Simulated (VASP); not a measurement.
Set up this calculation in VASP 6.6.1, as the native input.

- Task: single point
- Functional: LDA
- Potentials or basis: VASP PAW LDA potentials, release 64 (Si, N, O)
- Cutoff: 520 eV
- k mesh: 1 × 1 × 1, shifted
- Occupations: fermi-dirac, width 0.01 eV
- Spin: collinear spin
- Fixed moment: 3 μB
- Dipole correction: no
- Further INCAR settings: LREAL = Auto; ALGO = Normal; EDIFF = 1e-06; NBANDS = 122

The structure of Si10NO24 (a cell with a defect) lies in POSCAR:

```
Si10NO24
1.0
   -2.5104095144      4.3481568267      5.5092742089
    5.0208190287      0.0000000000      5.5092742089
    5.0208190287      8.6963136534      0.0000000000
Si N O
10 1 24
Direct
    0.4090310891      0.9240654806      0.0401164968
    0.0129798431     -0.0423226157      0.2740624638
    0.5118821315      0.5077040121      0.0084540653
    0.2010365153      0.6059906395      0.5097138941
    0.6011111151      0.0737361392      0.1977851308
    0.3583431749      0.9368696671      0.5238935734
    0.9187810420      0.4244622656      0.8056855555
   -0.0304640026      0.0230646524      0.7402343116
    0.0946112174      0.5932137830      0.9554165639
    0.5495587636      0.0611528171      0.6981406040
    0.9516735499      0.5075399963      0.2592271179
    0.1100395586      0.3993381456      0.2679261109
    0.5701260660      0.9892872635      0.0789801429
    0.1068878072      0.7450888724      0.3723283750
    0.5804897600      0.3078722904      0.1278074510
    0.1870899819      0.0108000580      0.1279510785
    0.8024117322      0.5352366581      0.3520505674
    0.3487654777      0.3979606848      0.4697022114
    0.8189679055      0.9658931017      0.2273233441
    0.4596965268      0.6860178259      0.0835515071
    0.9107093001      0.1261775662      0.3645727093
    0.4342214632      0.0297607249      0.3496993725
    0.9367165454      0.6303215084      0.1151234445
    0.0377915559      0.4293470378      0.9142095658
    0.5154165908      0.9344177446      0.6069000773
    0.0474023834      0.8115181309      0.8481388521
    0.4677758218      0.3026431276      0.6416284632
    0.1418057227      0.0638196305      0.5898488906
    0.6893682140      0.5340751588      0.8588651035
    0.3212786539      0.5140646141      0.9601606160
    0.7770549564      1.0135466899      0.7026214465
    0.3253760526      0.7193433455      0.5477925348
    0.9267886427      0.1988947449      0.8167642040
    0.4173164711      0.0053449827      0.8666240797
    1.0140109985      0.5454446704      0.6420736169
```

These files were run (other wordings do the same):

INCAR

```
SYSTEM = Si10NO24
  PREC = Accurate
  ENCUT = 520
  EDIFF = 1E-6
  ISMEAR = -1
  SIGMA = 0.01
  LREAL = Auto
  LASPH = .True.
  NELM = 200
  ALGO = Normal
  ISIF = 2
  LWAVE = .False.
  LCHARG = .True.
  ISPIN = 2
  MAGMOM = 0 0 0 0 0 0 0 0 0 0 0 0.03 0.01 0.03 0 0.01 0.01 0.81 0.12 0.01 0.62 0 0.01 0 0.01 0 0.74 0.02 0 0 0.03 0.01 0 0.04 0.02
  LORBIT = 11
  NUPDOWN = 3.0
  GGA = CA
  LELF = .True.
  LVHAR = .True.
  NBANDS = 122
  GGA_COMPAT = .False.
```

KPOINTS

```
Automatic mesh
0
Gamma
  1 1 1
  0.25 0.25 0.25
```

Potentials or basis: VASP PAW LDA potentials, release 64 (Si, N, O).

Launch:

```bash
$ cat potpaw_LDA.64/Si/POTCAR potpaw_LDA.64/N/POTCAR potpaw_LDA.64/O/POTCAR > POTCAR
$ mpirun -np 1 vasp_std > vasp.out
```

Results of the run:

- Pressure: -6.5 GPa
- Largest force: 0.501 eV/Å
- Net moment: 3.00 μB per cell
- Site moments: Si -0.00, -0.01 (each value once); N -0.00; O +0.04, +0.01, +0.03, +0.00, +0.77, +0.12, +0.60, +0.71, +0.02 (each value once) μB
- Valence electrons inside the program's atomic spheres: Si 1.64, 1.63, 1.61, 1.62 (each value once); N 3.78; O 5.06, 5.20, 5.18, 5.07, 4.83, 5.16, 4.88, 5.21, 5.05, 5.17, 4.86, 5.19 (each value once)

Caveat: the k points lie up to 0.92 Å⁻¹ apart, too coarse for converged energies, forces and pressures; the standard files for N, O and F lose accuracy on very short bonds; the total moment is fixed, so each spin has its own Fermi level and the state may be an excited one.

Run time: 7.1 min on 1 thread of Oxide Virtual Turin-like Processor, with other jobs on the host, peak memory 0.46 GiB.
